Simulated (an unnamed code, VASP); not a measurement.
## One calculation of Ru, two programs

The input INCAR:

```
PREC     = Accurate       # precision mode
ENCUT    = 520            # plane-wave cutoff, eV
EDIFF    = 1E-7           # SCF threshold, eV
ISMEAR   = 0              # smearing method
SIGMA    = 0.15           # smearing width, eV
LREAL    = False          # projectors in reciprocal space
LASPH    = True           # aspherical terms in the spheres
NELM     = 100            # most SCF steps
ALGO     = Fast           # electronic algorithm
ISIF     = 2              # what is computed and relaxed
LWAVE    = False          # write WAVECAR
LCHARG   = False          # write CHGCAR
GGA      = PE             # functional
NBANDS   = 21             # bands
```

The input KPOINTS:

```
Automatic mesh
0
Gamma
  24 24 14
```

File POSCAR:

```
Ru
1.0
    2.7200250909      0.0000000000      0.0000000000
   -1.3600125454      2.3556108276      0.0000000000
    0.0000000000      0.0000000000      4.2967694965
Ru
2
Direct
    0.3333333333      0.6666666667      0.2849099481
    0.6666666667      0.3333333333      0.7150900519
```

Input for the unnamed code:

```yaml
crystal:
  lattice:
    - [2.7200250909, 0.0, 0.0]
    - [-1.3600125454, 2.3556108276, 0.0]
    - [0.0, 0.0, 4.2967694965]
  atoms:
    - { symbol: Ru, position: [0.3333333333, 0.6666666667, 0.2849099481] }
    - { symbol: Ru, position: [0.6666666667, 0.3333333333, 0.7150900519] }
basis:
  ecutwfc: 420
kpoints:
  mp_grid: { grid: [24, 24, 14] }
hamiltonian:
  xc: pbe
scf:
  occupations: { method: gaussian, width: 0.15 }
output:
  forces: true
  stress: true
  eigenvalues: true
```

Change from the starting cell: mode 6 (250.8 1/cm) frozen in, largest displacement +0.150 Å.

Alike in both runs: task single point; functional PBE; k mesh 24 × 24 × 14; occupations gaussian, width 0.15 eV; no spin polarisation.

|  | VASP | unnamed code |
| --- | --- | --- |
| version | VASP 6.6.1 | unnamed code |
| potentials or method | VASP PAW PBE potentials, release 64 (Ru_pv) | scalar-relativistic, plane waves, PAW |
| plane-wave cutoff (eV) | 520 | 420 |
| valence electrons in the cell | 28 | 32 |

|  | VASP | unnamed code | unnamed code less VASP |
| --- | --- | --- | --- |
| gap on the k mesh at the Fermi level (eV) | none | none | - |
| pressure (GPa) | 16.6 | 16.2 | -0.35 |
| traceless stress, the component that is largest in VASP (GPa) | 14.30 | 14.06 | -0.238 |
| rms of the force components (eV/Å) | 2.597 | 2.553 | -0.0441 |

Atom by atom the forces differ by 0.044 eV/Å (rms over components). A gap of «none» marks a metal or a gap that the smearing closes. VASP's potentials hold 28 valence electrons a cell and the unnamed code's 32, so a difference there can come from the potentials and not from the codes.

Time and hardware:

- unnamed code: 8.1 s of wall time on 2 threads of a virtual AMD Turin (Zen 5), started by `dft run input.yaml --threads 2 --pin off --max-ram 5120MiB --backend cpu --events-out ev --progress --plain --runs-dir out`.

Each run was timed once on a shared host, so it is rough. A time includes anything else that the run computed. The unnamed code was a development build.
